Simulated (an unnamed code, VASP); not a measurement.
# One calculation of Si4F, two programs

The input INCAR:

```
PREC     = Accurate       # precision mode
ENCUT    = 520            # plane-wave cutoff, eV
EDIFF    = 1E-6           # SCF threshold, eV
ISMEAR   = 0              # smearing method
SIGMA    = 0.05           # smearing width, eV
LREAL    = F              # projectors in reciprocal space
LASPH    = T              # aspherical terms in the spheres
NELM     = 150            # most SCF steps
ALGO     = Normal         # electronic algorithm
ISIF     = 2              # what is computed and relaxed
LWAVE    = F              # write WAVECAR
LCHARG   = F              # write CHGCAR
ISPIN    = 2              # spin polarisation
MAGMOM   = 0 0 0 0 1      # initial moments
LORBIT   = 11             # projections on sites
LDIPOL   = T            
IDIPOL   = 3            
DIPOL    = 0.5 0.5 0.326
GGA      = PE             # functional
IVDW     = 12             # dispersion correction
NBANDS   = 24             # bands
```

The input KPOINTS:

```
regular mesh
0
Gamma
  9 9 1
```

Contents of POSCAR:

```
Si4F
1.0
    3.8333442603      0.0000000000      0.0000000000
   -1.9166721302      3.3197735109      0.0000000000
    0.0000000000      0.0000000000     20.9083834853
Si F
4 1
Direct
    0.3333333333      0.6666666667      0.1913108205
    0.0000000000      0.0000000000      0.2287349533
    0.0000000000      0.0000000000      0.3468742271
    0.6666666667      0.3333333333      0.3782398334
    0.6666666667      0.6666666667      0.4834607846
```

Input for the unnamed code:

```yaml
crystal:
  lattice:
    - [3.8333442603, 0.0, 0.0]
    - [-1.9166721302, 3.3197735109, 0.0]
    - [0.0, 0.0, 20.9083834853]
  atoms:
    - { symbol: Si, position: [0.3333333333, 0.6666666667, 0.1913108205] }
    - { symbol: Si, position: [0.0, 0.0, 0.2287349533] }
    - { symbol: Si, position: [0.0, 0.0, 0.3468742271] }
    - { symbol: Si, position: [0.6666666667, 0.3333333333, 0.3782398334] }
    - { symbol: F, position: [0.6666666667, 0.6666666667, 0.4834607846], spin: 1.0 }
basis:
  ecutwfc: 420
kpoints:
  mp_grid: { grid: [9, 9, 1] }
hamiltonian:
  xc: pbe
  pseudopotentials: { kind: paw, paw: { folder: soft_1 } }
  dispersion: d3bj
scf:
  occupations: { method: gaussian, width: 0.05 }
output:
  forces: true
  eigenvalues: true
  populations: true
magnetization:
  spin_polarized: true
efield:
  axis: 3
  dipole_correction: true
  ramp_width: 0.04
```

Alike in both runs: task single point; functional PBE; dispersion D3(BJ); k mesh 9 × 9 × 1; occupations gaussian, width 0.05 eV; collinear spin.

|  | VASP | unnamed code |
| --- | --- | --- |
| version | VASP 6.6.1 | unnamed code |
| potentials or method | VASP PAW PBE potentials, release 64 (Si, F) | scalar-relativistic, plane waves, PAW |
| plane-wave cutoff (eV) | 520 | 420 |
| valence electrons in the cell | 23 | 23 |

VASP gave:

| Property | Result |
| --- | --- |
| gap on the k mesh at the Fermi level (eV) | 0.14 |
| least direct gap on the mesh (eV) | 0.29 |
| rms of the force components (eV/Å) | 1.011 |
| net moment per atom (μB) | 0.20 |
| size of the moment on the site where the two differ most (μB) | 0.19 |

**Question.** Which values does the unnamed code return?

**Answer.** gap on the k mesh at the Fermi level (eV): 0.14; least direct gap on the mesh (eV): 0.29; rms of the force components (eV/Å): 1.015; net moment per atom (μB): 0.20; size of the moment on the site where the two differ most (μB): 0.21.

Site moments also hang on the region over which each program counts them. Atom by atom the forces differ by 0.005 eV/Å (rms over components).

Run times:

|  | unnamed code | VASP |
| --- | --- | --- |
| wall time | 80 s | not given |
| run on | 1 thread | 1 core |
| processor | Arm Neoverse V1 | AMD EPYC 7R13 (Zen 3) |
| launch command | `dft run input.yaml --threads 1 --pin off --max-ram 3072MiB --backend cpu --events-out ev --progress --plain --runs-dir out` | `mpirun -np 1 vasp_std > vasp.out` |

Each run was timed once on a host shared with other jobs, which can slow it. A time includes anything else that the run computed. The unnamed code was a development build. These times show the scale of the cost.
